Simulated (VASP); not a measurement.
Wanted: the native input for a VASP 6.6.1 run.

| Property | Result |
| --- | --- |
| Task | single point |
| Functional | LDA |
| Potentials or basis | VASP PAW LDA potentials, release 64 (Ga_d, As) |
| Cutoff | 500 eV |
| k mesh | 6 × 6 × 6 |
| Occupations | gaussian, width 0.1 eV |
| Spin | no spin polarisation |
| Dipole correction | no |
| Further INCAR settings | ALGO = Normal; EDIFF = 1e-06; NBANDS = 16 |

The structure of GaAs lies in POSCAR:

```
GaAs
1.0
    0.0000000000      2.8268500000      2.8268500000
    2.8268500000      0.0000000000      2.8268500000
    2.8268500000      2.8268500000      0.0000000000
Ga As
1 1
Direct
    0.0000000000      0.0000000000      0.0000000000
    0.2500000000      0.2500000000      0.2500000000
```

These files were run (other wordings do the same):

INCAR

```
PREC = Accurate
ENCUT = 500
EDIFF = 1E-6
ISMEAR = 0
SIGMA = 0.1
LREAL = False
LASPH = True
NELM = 120
ALGO = Normal
ISIF = 2
LWAVE = False
LCHARG = False
GGA = CA
NBANDS = 16
GGA_COMPAT = False
```

KPOINTS

```
regular mesh
0
Gamma
  6 6 6
```

Potentials or basis: VASP PAW LDA potentials, release 64 (Ga_d, As).

Command:

```sh
$ cat potpaw_LDA.64/Ga_d/POTCAR potpaw_LDA.64/As/POTCAR > POTCAR
$ mpirun -np 1 vasp_std > vasp.out
```

It gave:

The pressure is -1.6 GPa and the band gap on the k mesh is 0.33 eV.

Caveat: semilocal functionals underestimate gaps, and a narrow one can read as zero.

It took 30 s on 1 thread of Intel Xeon 8481C, on a shared host, peak memory 0.15 GiB.
